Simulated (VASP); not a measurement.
Input of a VASP 6.6.1 run:

The input INCAR:

```
SYSTEM = LaTlPd
ALGO = Normal
EDIFF = 1E-6
ENCUT = 400
GGA = CA
GGA_COMPAT = .FALSE.
ISIF = 2
ISMEAR = -1
LASPH = .TRUE.
LCHARG = .TRUE.
LELF = .TRUE.
LMAXMIX = 6
LREAL = .FALSE.
LVHAR = .TRUE.
LWAVE = .FALSE.
NBANDS = 117
NELM = 200
PREC = Accurate
SIGMA = 0.3
```

The input KPOINTS:

```
k-points
0
G
  2 2 2
  0 0 0
```

The input POSCAR:

```
LaTlPd
1.0
    8.0061840000      0.0000000000      0.0000000000
   -4.0030920000      6.9335590000      0.0000000000
    0.0000000000      0.0000000000      7.9828210000
La Tl Pd
6 6 6
Direct
    0.5217641522     -0.0164273499      0.2790116426
    0.3723896110      0.3741657062      0.2434477737
   -0.0053152670      0.6190327363      0.2063180422
    0.5951080560      0.1176452093      0.7192820683
    0.2966305331      0.4135250021      0.8165409196
   -0.0075699179      0.6160472565      0.6964831104
    0.2154988500     -0.0206531739     -0.0308662815
    0.7007360855      0.7632155434      0.0721674706
   -0.0482003873      0.2515302747      0.0565714802
    0.2530950749      0.0580365726      0.5059614891
    0.7264157739      0.7749555459      0.5275202839
   -0.0473531171      0.2316414990      0.4566806646
    0.3659115159      0.7093903722      0.0031066712
    0.5898947672      0.2903270889     -0.0222227205
   -0.0288030175     -0.0397198610      0.2903610140
    0.3127202603      0.6453251498      0.4426004291
    0.6065848723      0.3646756305      0.4585972803
   -0.0828200344      0.0326816286      0.8006818642
```

Potentials or basis: VASP PAW LDA potentials, release 64 (La, Tl_d, Pd).

The run is started by

```console
$ cat potpaw_LDA.64/La/POTCAR potpaw_LDA.64/Tl_d/POTCAR potpaw_LDA.64/Pd/POTCAR > POTCAR
$ mpirun -np 1 vasp_std > vasp.out
```

(1) Estimate the pressure.

(2) Predict the largest force.

(3) Estimate the band gap on the k mesh.

## Answers

(1) 1.8 GPa.

(2) 2.341 eV/Å.

(3) zero (bands 102 and 103 overlap by 0.12 eV).

Caveat: the k points lie up to 0.45 Å⁻¹ apart; so wide a smearing shifts energies and pressures; spin-orbit coupling is left out, which moves the levels of the heavy elements; forces of over 1 eV/Å act on the atoms, so gaps and moduli don't describe the material at rest.

Timing: the LDA single point behind this (18 atoms in its input) took 35 min of wall time on one MPI rank of AMD EPYC 7R13. The host was shared with other jobs, which can slow a run.
